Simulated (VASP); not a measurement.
Here is a VASP 6.6.1 calculation.

INCAR

```
SYSTEM = LiF
  PREC = Accurate
  ENCUT = 600
  EDIFF = 1E-8
  ISMEAR = 0
  SIGMA = 0.01
  LREAL = .FALSE.
  LASPH = .TRUE.
  NELM = 80
  ALGO = Normal
  ISIF = 3
  LWAVE = .FALSE.
  LCHARG = .FALSE.
  NBANDS = 12
  IBRION = 6
  NFREE = 2
  POTIM = 0.015
  NSW = 1
```

File KPOINTS:

```
Automatic mesh
0
G
  10 10 10
  0 0 0
```

Contents of POSCAR:

```
LiF
1.0
    0.0000000000      1.9402809222      1.9402809222
    1.9402809222      0.0000000000      1.9402809222
    1.9402809222      1.9402809222      0.0000000000
Li F
1 1
Direct
    0.0000000000      0.0000000000      0.0000000000
    0.5000000000      0.5000000000      0.5000000000
```

Potentials or basis: VASP PAW LDA potentials, release 64 (Li_sv, F).

Run with:

```console
$ cat potpaw_LDA.64/Li_sv/POTCAR potpaw_LDA.64/F/POTCAR > POTCAR
$ mpirun -np 1 vasp_std > vasp.out
```

**Question.** What does it give for the elastic constants C11, C12, C44?

**Answer.** 173, 51, 70 GPa.

**Question.** What does it give for the Voigt bulk modulus?

**Answer.** 92 GPa.

**Question.** What does it give for the highest phonon frequency at Γ, LO-TO splitting left out?

**Answer.** 363 cm⁻¹.

Clamped-ion elastic tensor (GPa):
```
173  51  51   0   0   0
 51 173  51   0   0   0
 51  51 173   0   0   0
  0   0   0  70   0   0
  0   0   0   0  70   0
  0   0   0   0   0  70
```

On the elastic constants: the cell is under a pressure of 1.4 GPa, the mean of the first three numbers on OUTCAR's first "in kB" line. By the convention of its IBRION = 6 tables, VASP leaves the pressure out of the nine constants of the upper-left block (C11, C12, …, C33). The slopes of stress against strain, which give the moduli and decide stability, include it. So 1.4 GPa was added to those nine, and the others, such as C44, are unchanged. That makes C11 173 GPa in place of 172, and the Voigt bulk modulus 92 GPa in place of 91.

Caveat: the cell is under stress, which shifts elastic constants; the cutoff is under 1.25 times the usual one of these potentials, so pressure, stress and relaxed cells hold a basis-set (Pulay) error.

Cost: the LDA elastic-constant run behind this (2 atoms in its input) took 6.7 min (wall time) on one MPI rank of Intel Xeon 8259CL. The host was shared with other jobs.
